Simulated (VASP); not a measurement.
# Cd (Im-3m) in VASP: relaxation of cell and atoms with PBEsol

Aim: the relaxation of cell and atoms of Cd with PBEsol.

Program: VASP 6.6.1. These are calculated values, not measurements. Logs are shortened: lines on timing, memory, paths and dates and some standing lists are left out, and cuts for length are marked.

## (1) The cell of the first run

Symmetry: Im-3m, No. 229, cubic system. The conventional cell has a = 3.508 Å, b = 3.508 Å, c = 3.508 Å, α = 90.00°, β = 90.00°, γ = 90.00°. Cd (site symmetry m-3m) has 14 Cd at 3.04 to 3.51 Å within 4.0 Å.

This isn't the form of Cd at room conditions, which is hcp.

## (2) Relaxation of cell and atoms, PBEsol

The input, INCAR:

```
SYSTEM = Cd
PREC = Accurate ; ENCUT = 500
EDIFF = 1E-7 ; ISMEAR = -1
SIGMA = 0.1 ; LREAL = .FALSE.
LASPH = .TRUE. ; NELM = 120
ALGO = Normal ; ISIF = 3
LWAVE = .FALSE. ; LCHARG = .FALSE.
GGA = PS ; IBRION = 2
NSW = 80 ; EDIFFG = -0.01
GGA_COMPAT = .FALSE. ; NELMIN = 4
```

The input, KPOINTS:

```
regular mesh
0
G
  13 13 13
  0 0 0
```

The input, POSCAR:

```
Cd
1.0
   -1.7540139848      1.7540139848      1.7540139848
    1.7540139848     -1.7540139848      1.7540139848
    1.7540139848      1.7540139848     -1.7540139848
Cd
1
Direct
    0.0000000000      0.0000000000      0.0000000000
```

Potentials or basis: VASP PAW PBE potentials, release 64 (Cd).

On the command line:

```console
$ cat potpaw_PBE.64/Cd/POTCAR > POTCAR
$ mpirun -np 1 vasp_std > vasp.out
```

OUTCAR:

```text
SYSTEM = Cd
   PREC = Accurate
   ENCUT = 500
   EDIFF = 1E-7
   ISMEAR = -1
   LREAL = .FALSE.
   LASPH = .TRUE.
   NELM = 120
   ISIF = 3
   GGA = PS
   IBRION = 2
   NSW = 80
   EDIFFG = -0.01
   NELMIN = 4

 ion  position               nearest neighbor table
   1  0.000  0.000  0.000-

  LATTYP: Found a body centered cubic cell.
 ALAT       =     3.5080279696

  Lattice vectors:

 A1 = (  -1.7540139848,   1.7540139848,   1.7540139848)
 A2 = (   1.7540139848,  -1.7540139848,   1.7540139848)
 A3 = (   1.7540139848,   1.7540139848,  -1.7540139848)

Analysis of symmetry for initial positions (statically):
=====================================================================
 Subroutine PRICEL returns:
 Original cell was already a primitive cell.

 Routine SETGRP: Setting up the symmetry group for a
 body centered cubic supercell.

 Subroutine GETGRP returns: Found 48 space group operations
 (whereof 48 operations were pure point group operations)
 out of a pool of 48 trial point group operations.

The static configuration has the point symmetry O_h .

Analysis of symmetry for dynamics (positions and initial velocities):
=====================================================================
 Subroutine PRICEL returns:
 Original cell was already a primitive cell.

 Routine SETGRP: Setting up the symmetry group for a
 body centered cubic supercell.

 Subroutine GETGRP returns: Found 48 space group operations
 (whereof 48 operations were pure point group operations)
 out of a pool of 48 trial point group operations.

The dynamic configuration has the point symmetry O_h .

 Subroutine INISYM returns: Found 48 space group operations
 (whereof 48 operations are pure point group operations),
 and found     1 'primitive' translations

----------------------------------------------------------------------------------------

                                     Primitive cell

  volume of cell :      21.5854

  direct lattice vectors                    reciprocal lattice vectors
    -1.754013985  1.754013985  1.754013985     0.000000000  0.285060441  0.285060441
     1.754013985 -1.754013985  1.754013985     0.285060441  0.000000000  0.285060441
     1.754013985  1.754013985 -1.754013985     0.285060441  0.285060441  0.000000000

  length of vectors
     3.038041339  3.038041339  3.038041339     0.403136342  0.403136342  0.403136342

  position of ions in fractional coordinates (direct lattice)
     0.000000000  0.000000000  0.000000000

  ion indices of the primitive-cell ions
   primitive index   ion index
                 1           1

----------------------------------------------------------------------------------------

 KPOINTS: regular mesh

Automatic generation of k-mesh.
 Grid dimensions read from file:
 generate k-points for:   13   13   13

 Generating k-lattice:

  Cartesian coordinates                     Fractional coordinates (reciprocal lattice)
     0.000000000  0.021927726  0.021927726     0.076923077  0.000000000  0.000000000
     0.021927726  0.000000000  0.021927726     0.000000000  0.076923077  0.000000000
     0.021927726  0.021927726  0.000000000     0.000000000  0.000000000  0.076923077

  Length of vectors
     0.031010488  0.031010488  0.031010488

  Shift w.r.t. Gamma in fractional coordinates (k-lattice)
     0.000000000  0.000000000  0.000000000

 Subroutine IBZKPT returns following result:
 ===========================================

 Found     84 irreducible k-points:

 Following reciprocal coordinates:
            Coordinates               Weight
  0.000000  0.000000  0.000000      1.000000
  0.076923  0.000000  0.000000     12.000000
  0.153846  0.000000  0.000000     12.000000
  0.230769  0.000000  0.000000     12.000000
  0.307692  0.000000  0.000000     12.000000
  0.384615  0.000000  0.000000     12.000000
[... 16 lines left out ...]
  0.153846  0.076923  0.076923     24.000000
  0.230769  0.076923  0.076923     24.000000
 [... further k-points ...]
   k-points           NKPTS =     84   k-points in BZ     NKDIM =     84   number of bands    NBANDS=     10
   number of dos      NEDOS =    301   number of ions     NIONS =      1
   total plane-waves  NPLWV =  13824
   dimension x,y,z NGX =    24 NGY =   24 NGZ =   24
   dimension x,y,z NGXF=    48 NGYF=   48 NGZF=   48
   ions per type =               1
   NGX,Y,Z   is equivalent  to a cutoff of  13.13, 13.13, 13.13 a.u.
   NGXF,Y,Z  is equivalent  to a cutoff of  26.27, 26.27, 26.27 a.u.
 SYSTEM =  Cd
   PREC   = accura    normal or accurate (medium, high low for compatibility)
   ISTART =      0    job   : 0-new  1-cont  2-samecut
   ICHARG =      2    charge: 1-file 2-atom 10-const
   ISPIN  =      1    spin polarized calculation?
   LNONCOLLINEAR =      F non collinear calculations
   LSORBIT =      F    spin-orbit coupling
   LASPH  =      T    aspherical Exc in radial PAW
   ENCUT  =  500.0 eV  36.75 Ry    6.06 a.u.   5.54  5.54  5.54*2*pi/ulx,y,z
   NELM   =    120;   NELMIN=  4; NELMDL= -5     # of ELM steps
   EDIFF  = 0.1E-06   stopping-criterion for ELM
   LREAL  =      F    real-space projection
   EDIFFG = -.1E-01   stopping-criterion for IOM
   NSW    =     80    number of steps for IOM
   IBRION =      2    ionic relax: 0-MD 1-quasi-New 2-CG
   NFREE  =      1    steps in history (QN), initial steepest desc. (CG)
   ISIF   =      3    stress and relaxation
   ISYM   =      2    0-nonsym 1-usesym 2-fastsym
   POTIM  = 0.5000    time-step for ionic-motion
   TEBEG  =    0.0;   TEEND  =   0.0 temperature during run
   PSTRESS=    0.0 pullay stress
   NELECT =      12.0000    total number of electrons
   NUPDOWN=      -1.0000    fix difference up-down
   EMIN   =  10.00;   EMAX   =-10.00  energy-range for DOS
   EFERMI =   0.00;   METHOD = LEGACY
   ISMEAR =    -1;   SIGMA  =   0.10  broadening in eV -4-tet -1-fermi 0-gaus
   EFERMI_NEDOS =   21; number of points for ismear=-14 and -15
   IALGO  =     38    algorithm
   IMIX   =      4    mixing-type and parameters
     AMIX     =   0.40;   BMIX     =  1.00
     AMIX_MAG =   1.60;   BMIX_MAG =  1.00
  volume/ion in A,a.u.               =      21.59       145.67
  Fermi-wavevector in a.u.,A,eV,Ry     =   1.346115  2.543789 24.654109  1.812026
  Thomas-Fermi vector in A             =   2.473973
   LORBIT       =      0    0 simple, 1 ext, 2 COOP (PROOUT), +10 PAW based schemes
   GGA     = PS    functional components
   LHFCALC =     F    Hartree Fock is set to
   AEXX    =    0.0000 exact exchange contribution
   IVDW    =     0    specifies the selected vdW correction
   LEPSILON=     F    determine dielectric tensor
   LRPA    =     F    only Hartree local field effects (RPA)
 conjugate gradient relaxation of ions
 non-spin polarized calculation
  energy-cutoff  :      500.00
  volume of cell :       21.59
 maximum number of plane-waves:       567
 NGX is ok and might be reduce to    24

--------------------------------------- Ionic step        1  -------------------------------------------

 number of electron      11.9999993 magnetization

 Free energy of the ion-electron system (eV)
  ---------------------------------------------------
  ext. energy  EPLUGINS =         0.00000000
  ---------------------------------------------------
  free energy    TOTEN  =        -1.13416311 eV

  energy without entropy =       -1.12231119  energy(sigma->0) =       -1.12823715

------------------------ aborting loop because EDIFF is reached ----------------------------------------

  FORCE on cell =-STRESS in cart. coord.  units (eV):
  Direction    XX          YY          ZZ          XY          YZ          ZX
  --------------------------------------------------------------------------------------
  -------------------------------------------------------------------------------------
  Total       -0.0317213     -0.0317213     -0.0317213     -0.0000000      0.0000000     -0.0000000
  in kB       -2.3545237     -2.3545237     -2.3545237     -0.0000000      0.0000000     -0.0000000
  external PRESSURE =      -2.3545237 kB  Pullay stress =       0.0000000 kB

 VOLUME and BASIS-vectors are now :
 -----------------------------------------------------------------------------
  energy-cutoff  :      500.00
  volume of cell :       21.59
      direct lattice vectors                 reciprocal lattice vectors
    -1.754013985  1.754013985  1.754013985     0.000000000  0.285060441  0.285060441
     1.754013985 -1.754013985  1.754013985     0.285060441  0.000000000  0.285060441
     1.754013985  1.754013985 -1.754013985     0.285060441  0.285060441  0.000000000

 POSITION                                       TOTAL-FORCE (eV/Angst)
 -----------------------------------------------------------------------------------
      0.00000      0.00000      0.00000        -0.000000      0.000000      0.000000
 -----------------------------------------------------------------------------------
    total drift:                               -0.000000      0.000000      0.000000

  FREE ENERGIE OF THE ION-ELECTRON SYSTEM (eV)
  ---------------------------------------------------
  free  energy   TOTEN  =        -1.1341631142 eV

  energy  without entropy=       -1.1223111911  energy(sigma->0) =       -1.12823715

--------------------------------------- Ionic step        2  -------------------------------------------

 number of electron      11.9999993 magnetization

 Free energy of the ion-electron system (eV)
  ---------------------------------------------------
  ext. energy  EPLUGINS =         0.00000000
  ---------------------------------------------------
  free energy    TOTEN  =        -1.13423189 eV

  energy without entropy =       -1.12236240  energy(sigma->0) =       -1.12829715

 E-fermi :   2.8859     XC(G=0): -11.2485

 val. band max:        2.8645431393   @ k =   0.3846   0.0769   0.0769
 cond. band min:       3.0012746853   @ k =   0.3846   0.1538   0.0000
 fundamental gap:      0.1367315460
 Fermi energy:         2.8858894078

 k-point     1 :       0.0000    0.0000    0.0000
  band No.  band energies     occupation
      1      -6.4237      2.00000
      2      -6.4237      2.00000
      3      -6.4237      2.00000
      4      -6.1651      2.00000
      5      -5.7434      2.00000
      6      -5.7434      2.00000
      7      18.4281      0.00000
      8      18.4281      0.00000
      9      18.4281      0.00000
     10      19.4496      0.00000

 k-point     2 :       0.0769    0.0000    0.0000
  band No.  band energies     occupation
      1      -6.4441      2.00000
      2      -6.4226      2.00000
      3      -6.3650      2.00000
      4      -5.9989      2.00000
      5      -5.7613      2.00000
      6      -5.7425      2.00000
      7      16.8212      0.00000
      8      17.9176      0.00000
      9      18.2273      0.00000
     10      18.4692      0.00000

 k-point     3 :       0.1538    0.0000    0.0000
  band No.  band energies     occupation
      1      -6.5003      2.00000
      2      -6.4560      2.00000
      3      -6.1987      2.00000
      4      -5.8273      2.00000
      5      -5.7395      2.00000
      6      -5.4441      2.00000
      7      13.7390      0.00000
      8      16.4972      0.00000
      9      16.8074      0.00000
     10      17.8031      0.00000
[... 248 lines left out ...]
 k-point    23 :       0.1538    0.0769    0.0769
  band No.  band energies     occupation
      1      -6.5724      2.00000
      2      -6.5268      2.00000
      3      -6.0408      2.00000
      4      -5.8078      2.00000
      5      -5.7529      2.00000
      6      -4.1290      2.00000
      7      10.8292      0.00000
      8      12.6088      0.00000
      9      12.8952      0.00000
     10      19.5666      0.00000

 k-point    24 :       0.2308    0.0769    0.0769
  band No.  band energies     occupation
      1      -6.6501      2.00000
      2      -6.6159      2.00000
      3      -5.8506      2.00000
      4      -5.7851      2.00000
      5      -5.7327      2.00000
      6      -2.8813      2.00000
      7       7.9187      0.00000
      8      11.5354      0.00000
      9      12.0037      0.00000
     10      19.3396      0.00000

 [... further k-points ...]

------------------------ aborting loop because EDIFF is reached ----------------------------------------

  FORCE on cell =-STRESS in cart. coord.  units (eV):
  Direction    XX          YY          ZZ          XY          YZ          ZX
  --------------------------------------------------------------------------------------
  -------------------------------------------------------------------------------------
  Total        0.0019121      0.0019121      0.0019121      0.0000000     -0.0000000      0.0000000
  in kB        0.1425794      0.1425794      0.1425794      0.0000000     -0.0000000      0.0000000
  external PRESSURE =       0.1425794 kB  Pullay stress =       0.0000000 kB

 VOLUME and BASIS-vectors are now :
 -----------------------------------------------------------------------------
  energy-cutoff  :      500.00
  volume of cell :       21.49
      direct lattice vectors                 reciprocal lattice vectors
    -1.751329779  1.751329779  1.751329779     0.000000000  0.285497344  0.285497344
     1.751329779 -1.751329779  1.751329779     0.285497344  0.000000000  0.285497344
     1.751329779  1.751329779 -1.751329779     0.285497344  0.285497344  0.000000000

 POSITION                                       TOTAL-FORCE (eV/Angst)
 -----------------------------------------------------------------------------------
      3.50266      0.00000      0.00000         0.000000      0.000000      0.000000
 -----------------------------------------------------------------------------------
    total drift:                                0.000000      0.000000      0.000000

  FREE ENERGIE OF THE ION-ELECTRON SYSTEM (eV)
  ---------------------------------------------------
  free  energy   TOTEN  =        -1.1342318926 eV

  energy  without entropy=       -1.1223624046  energy(sigma->0) =       -1.12829715

 reached required accuracy - stopping structural energy minimisation
```

Run time: 15 s. Hardware: 1 thread of Intel Xeon 8481C, shared host; peak memory 0.15 GiB.

Results:

```
Free energy                           : -1.1342 eV
Relaxed volume                        : 21.49 Å³/atom
Relaxed cell                          : a = 3.033 Å, b = 3.033 Å, c = 3.033 Å, α = 109.47°, β = 109.47°, γ = 109.47°
Space group after relaxing (to 0.1 Å) : Im-3m (No. 229)
Energy gained by relaxing             : 0.1 meV/atom
Ionic steps                           : 2
Pressure after relaxing               : 0.0 GPa
Band gap on the k mesh                : zero (bands 6 and 7 overlap by 3.40 eV)
```

Final structure:
```
Cd
1.0
    -1.75133    1.75133    1.75133
     1.75133   -1.75133    1.75133
     1.75133    1.75133   -1.75133
Cd
1
Cartesian
  3.5027 0.0000 0.0000
```

Caveat: the PAW data sets were made with another functional, which shifts forces and pressure a little.

The gap in the log of VASP goes by the Fermi energy; the results here count the filled bands.